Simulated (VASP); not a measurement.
Input of a VASP 6.6.1 run:

INCAR

```
PREC     = Accurate       # precision mode
ENCUT    = 400            # plane-wave cutoff, eV
EDIFF    = 1E-6           # SCF threshold, eV
ISMEAR   = -1             # smearing method
SIGMA    = 0.01           # smearing width, eV
LREAL    = Auto         
LASPH    = True           # aspherical terms in the spheres
NELM     = 120            # most SCF steps
ALGO     = Normal         # electronic algorithm
ISIF     = 2              # what is computed and relaxed
LWAVE    = False          # write WAVECAR
LCHARG   = False          # write CHGCAR
GGA      = PE             # functional
NBANDS   = 254            # bands
NELECT   = 448.0        
GGA_COMPAT= False
```

KPOINTS

```
Automatic mesh
0
Gamma
  1 1 1
  0.25 0.25 0.25
```

Contents of POSCAR:

```
SiW16S36
1.0
    9.3812494600     -0.0000000900      0.0000000000
   -4.6906246600      8.1244004000      0.0000000000
    0.0000000000      0.0000000000     12.1647637100
W Si S
16 1 36
Direct
    0.1111828887      0.2205530158      0.2500431634
    0.1105556160      0.5528553233      0.2497538031
    0.2065827358      0.4519010435      0.7438848970
    0.1104555937      0.8860658825      0.2496693789
    0.2182005610      0.7721156899      0.7499898245
    0.4439709389      0.2199231884      0.2494244913
    0.5515256752      0.1019309745      0.7541670532
    0.4437150539      0.5530467258      0.2497195237
    0.4439940668      0.8857963278      0.2499810167
    0.5547860262      0.7784890870      0.7465372297
    0.7788460390      0.2208729238      0.2498341170
    0.8916764787      0.1140064540      0.7450102785
    0.7787009841      0.5538838374      0.2496177544
    0.8945816817      0.4512505416      0.7492697941
    0.7780039113      0.8865285702      0.2499105673
    0.8971308945      0.7762328012      0.7472904708
    0.3927305675      0.3310849913      0.7696446247
    0.1075121434      0.2276609865      0.6149843251
    0.2209076325      0.1089321028      0.1187045663
    0.1181107279      0.2199042296      0.8685649185
    0.2216044892      0.1089549968      0.3810092913
    0.1067360205      0.5610447276      0.6092140527
    0.2211998948      0.4423767716      0.1177551849
    0.1088358176      0.5547913431      0.8865115063
    0.2218170847      0.4430451286      0.3819801281
    0.1193949263      0.8989968061      0.6238345586
    0.2213024112      0.7755619750      0.1181566724
    0.1151437644      0.8910790525      0.8776954698
    0.2213840636      0.7758173785      0.3814725966
    0.4386956161      0.2222160345      0.6329522861
    0.5555570478      0.1088917343      0.1191362228
    0.4506896217      0.2112747964      0.8942341388
    0.5551668691      0.1094186655      0.3805399850
    0.4428808369      0.5520609299      0.6228356079
    0.5556306498      0.4429684497      0.1184896011
    0.4453717284      0.5520779158      0.8726217174
    0.5553549220      0.4427971140      0.3805688389
    0.4416124755      0.8883912270      0.6183141062
    0.5553364676      0.7756467850      0.1187333379
    0.4415322030      0.8796422736      0.8818703146
    0.5548752589      0.7750974521      0.3813580034
    0.7719517892      0.2245675963      0.6214980562
    0.8890871421      0.1093460485      0.1182355888
    0.7819640248      0.2239943849      0.8774232903
    0.8887165496      0.1094222387      0.3813937624
    0.7722225072      0.5526383300      0.6221111384
    0.8884455793      0.4426953255      0.1175460563
    0.7741404429      0.5529424756      0.8763728794
    0.8885538301      0.4431576366      0.3816031376
    0.7801268619      0.8879820928      0.6181046487
    0.8887646240      0.7760353712      0.1175523039
    0.7829321237      0.8886621431      0.8747263205
    0.8887133571      0.7757068546      0.3819067193
```

Potentials or basis: VASP PAW PBE potentials, release 64 (W_sv, Si, S).

Command:

```console
$ cat potpaw_PBE.64/W_sv/POTCAR potpaw_PBE.64/Si/POTCAR potpaw_PBE.64/S/POTCAR > POTCAR
$ mpirun -np 1 vasp_std > vasp.out
```

(1) What does it give for the largest force?

Results:

(1) 0.748 eV/Å.

Caveat: the cell carries a net charge on a neutralising background, which shifts energy and pressure.

The PBE single point behind this (53 atoms in its input) took 40 min of wall time on one MPI rank of Intel Xeon Platinum 8375C (Ice Lake). The host was shared with other jobs, which can slow a run.
